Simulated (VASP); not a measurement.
Wanted: the native input for a VASP 6.6.1 run.

```yaml
Task: single point
Functional: PBE
Potentials_or_basis: VASP PAW PBE potentials, release 64 (Zr_sv, Ta_pv, S)
Cutoff: 500 eV
k_mesh: 4 × 4 × 4
Occupations: gaussian, width 0.1 eV
Spin: no spin polarisation
Dipole_correction: no
Further_INCAR_settings: ALGO = Normal; EDIFF = 1e-06; NBANDS = 28
```

The structure of ZrTaS3 lies in POSCAR:

```
ZrTaS3
1.0
    4.8420579300      0.0000000000      0.0000000000
    0.0000000000      4.8420579300      0.0000000000
    0.0000000000      0.0000000000      4.8420579300
Zr Ta S
1 1 3
Direct
    0.0000000000      0.0000000000      0.0000000000
    0.5000000000      0.5000000000      0.5000000000
    0.0000000000      0.5000000000      0.5000000000
    0.5000000000      0.0000000000      0.5000000000
    0.5000000000      0.5000000000      0.0000000000
```

The cell was generated, and may not be a known phase.

The input as run:

INCAR

```
SYSTEM = ZrTaS3
PREC     = Accurate       ! precision mode
ENCUT    = 500            ! plane-wave cutoff, eV
EDIFF    = 1E-6           ! SCF threshold, eV
ISMEAR   = 0              ! smearing method
SIGMA    = 0.1            ! smearing width, eV
LREAL    = .False.        ! projectors in reciprocal space
LASPH    = .True.         ! aspherical terms in the spheres
NELM     = 120            ! most SCF steps
ALGO     = Normal         ! electronic algorithm
ISIF     = 2              ! what is computed and relaxed
LWAVE    = .False.        ! write WAVECAR
LCHARG   = .True.         ! write CHGCAR
GGA      = PE             ! functional
LELF     = .True.         ! ELF
LVHAR    = .True.       
NBANDS   = 28             ! bands
GGA_COMPAT= .False.
```

KPOINTS

```
Automatic mesh
0
Gamma
  4 4 4
  0 0 0
```

Potentials or basis: VASP PAW PBE potentials, release 64 (Zr_sv, Ta_pv, S).

Launch:

```bash
$ cat potpaw_PBE.64/Zr_sv/POTCAR potpaw_PBE.64/Ta_pv/POTCAR potpaw_PBE.64/S/POTCAR > POTCAR
$ mpirun -np 1 vasp_std > vasp.out
```

It gave:

```json
{
 "Pressure": "-6.9 GPa",
 "Band gap on the k mesh": "zero (an odd number of electrons rules out a gap without spin polarisation)"
}
```

Caveat: the cell stands under tension; spin-orbit coupling is left out, which moves the levels of the heavy elements; an odd number of electrons without spin polarisation forces a metal; a magnetic or distorted state may lie lower.

It took 31 s on 1 thread of Intel Xeon 8481C, with other jobs on the host, peak memory 0.21 GiB.
